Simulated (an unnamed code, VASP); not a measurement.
**Two plane-wave programs on C**

```xyz
8
Lattice="2.4896 0.0000 0.0000 -1.2448 2.1561 0.0000 0.0000 0.0000 8.2143" Properties=species:S:1:pos:R:3 pbc="T T T"
C     0.0000    0.0000    0.7394
C     0.0000    0.0000    4.8465
C     0.0000    0.0000    3.3677
C     0.0000    0.0000    7.4749
C     0.0000    1.4374    1.2963
C     1.2448    0.7187    5.4035
C     0.0000    1.4374    2.8108
C     1.2448    0.7187    6.9179
```

Change from the starting cell: mode 21 frozen in at -0.024 Å, strain +e along z and -e/2 along x and y +0.0000.

Alike in both runs: task single point; functional LDA; k mesh 12 × 12 × 4; occupations gaussian, width 0.05 eV; no spin polarisation.

|  | VASP | unnamed code |
| --- | --- | --- |
| version | VASP 6.6.1 | unnamed code |
| potentials or method | VASP PAW LDA potentials, release 64 (C_h) | scalar-relativistic, plane waves, PAW |
| plane-wave cutoff (eV) | 1300 | 520 |
| valence electrons in the cell | 32 | 32 |

```csv
,VASP,unnamed code,unnamed code less VASP
gap on the k mesh at the Fermi level (eV),4.19,4.20,+0.010
least direct gap on the mesh (eV),4.62,4.62,0.000
pressure (GPa),1.4,0.4,-1.03
"traceless stress, the component that is largest in VASP (GPa)",3.03,2.91,-0.111
rms of the force components (eV/Å),1.021,1.019,-0.0019
```

The unnamed code warns that its potentials were made for another functional, while VASP's fit it. LDA's correlation is that of Perdew and Zunger in VASP and of Perdew and Wang (1992) in the unnamed code. Atom by atom the forces differ by 0.002 eV/Å (rms over components).

Time and hardware:

- unnamed code: 4.6 s of wall time on 2 threads of an Arm Neoverse N1, started by `dft run input.yaml --threads 2 --pin off --max-ram 4096MiB --backend cpu --events-out ev --progress --plain --runs-dir out`.

Each time is that of a single run on a shared host, so it is rough. A time includes anything else that the run computed. The unnamed code was a development build.
